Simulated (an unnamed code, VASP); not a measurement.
## Two plane-wave programs on Ti

```xyz
1
Lattice="0.0000 1.9792 1.9285 1.9792 0.0000 1.9285 1.9792 1.9792 0.0000" Properties=species:S:1:pos:R:3 pbc="T T T"
Ti    0.0000    0.0000    0.0000
```

Change from the starting cell: strain -0.025 along x and y, -0.050 along z, atoms carried along.

Alike in both runs: task single point; functional r2SCAN; k mesh 20 × 20 × 20; occupations gaussian, width 0.15 eV; no spin polarisation.

|  | VASP | unnamed code |
| --- | --- | --- |
| version | VASP 6.6.1 | unnamed code |
| potentials or method | VASP PAW PBE potentials, release 64 (Ti_sv) | scalar-relativistic, plane waves, PAW |
| plane-wave cutoff (eV) | 520 | 500 |
| valence electrons in the cell | 12 | 12 |

VASP gave:

* gap on the k mesh at the Fermi level (eV): none
* pressure (GPa): 19.9
* traceless stress, the component that is largest in VASP (GPa): 0.55

Question: Which values does the unnamed code return?

Answer: gap on the k mesh at the Fermi level (eV): none; pressure (GPa): 19.3; traceless stress, the component that is largest in VASP (GPa): 0.54.

VASP's potentials were made for PBE, not for r2SCAN. A gap of «none» marks a metal or a gap that the smearing closes.

Run times:

|  | VASP | unnamed code |
| --- | --- | --- |
| wall time | not given | 13 s |
| run on | 1 core | 1 thread |
| processor | Intel Xeon Platinum 8375C (Ice Lake) | Arm Neoverse V1 |
| launch command | `mpirun -np 1 vasp_std > vasp.out` | `dft run input.yaml --threads 1 --pin off --max-ram 2560MiB --backend cpu --events-out ev --progress --plain --runs-dir out` |

Each time is that of a single run on a host shared with other jobs, which can slow it. A run may also have computed things that aren't shown. The unnamed code was a development build. These times show the scale of the cost.
